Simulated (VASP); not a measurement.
Input of a VASP 6.6.1 run:

File INCAR:

```
SYSTEM = Hf4H3
PREC     = Accurate       ! precision mode
ENCUT    = 500            ! plane-wave cutoff, eV
EDIFF    = 1E-7           ! SCF threshold, eV
ISMEAR   = 0              ! smearing method
SIGMA    = 0.2            ! smearing width, eV
LREAL    = .FALSE.        ! projectors in reciprocal space
LASPH    = .TRUE.         ! aspherical terms in the spheres
NELM     = 120            ! most SCF steps
ALGO     = Normal         ! electronic algorithm
ISIF     = 3              ! what is computed and relaxed
LWAVE    = .FALSE.        ! write WAVECAR
LCHARG   = .FALSE.        ! write CHGCAR
GGA      = PE             ! functional
IBRION   = 2              ! ionic algorithm
NSW      = 36             ! ionic steps
EDIFFG   = -0.08          ! ionic threshold
GGA_COMPAT= .FALSE.      
NELMIN   = 4
```

KPOINTS

```
Automatic mesh
0
G
  3 3 4
  0 0 0
```

The input POSCAR:

```
Hf4H3
1.0
    5.3381200700      0.0000000000      0.0000000000
    0.0000000000      5.3381200700      0.0000000000
    0.0000000000      0.0000000000      4.0346439200
Hf H
4 3
Direct
    0.7796729900      0.7796729900      0.0000000000
    0.2203270100      0.2203270100      0.0000000000
    0.2203270100      0.7796729900      0.0000000000
    0.7796729900      0.2203270100      0.0000000000
    0.0000000000      0.0000000000      0.5000000000
    0.5000000000      0.5000000000      0.2796028200
    0.5000000000      0.5000000000      0.7203971800
```

Potentials or basis: VASP PAW PBE potentials, release 64 (Hf_pv, H).

Command:

```bash
$ cat potpaw_PBE.64/Hf_pv/POTCAR potpaw_PBE.64/H/POTCAR > POTCAR
$ mpirun -np 1 vasp_std > vasp.out
```

What does it give for the relaxed volume?

14.53 Å³/atom.

Predict the relaxed cell.

a = 5.900 Å, b = 5.900 Å, c = 2.922 Å, α = 90.00°, β = 90.00°, γ = 90.00°.

Stress tensor (GPa, compression positive):
```
0.63 0.00 0.00
0.00 0.63 0.00
0.00 0.00 0.49
```

Caveat: the k points lie up to 0.54 Å⁻¹ apart in the final cell, too coarse for converged energies and pressures of a metal; a cell axis changed by over 15 % at a fixed basis, so the end point is rough; an odd number of electrons without spin polarisation forces a metal; a magnetic or distorted state may lie lower.

The PBE cell relaxation behind this (7 atoms in its input) took 8.3 min of wall time on one MPI rank of Intel Xeon (Emerald Rapids). The host was shared, so the time is rough.
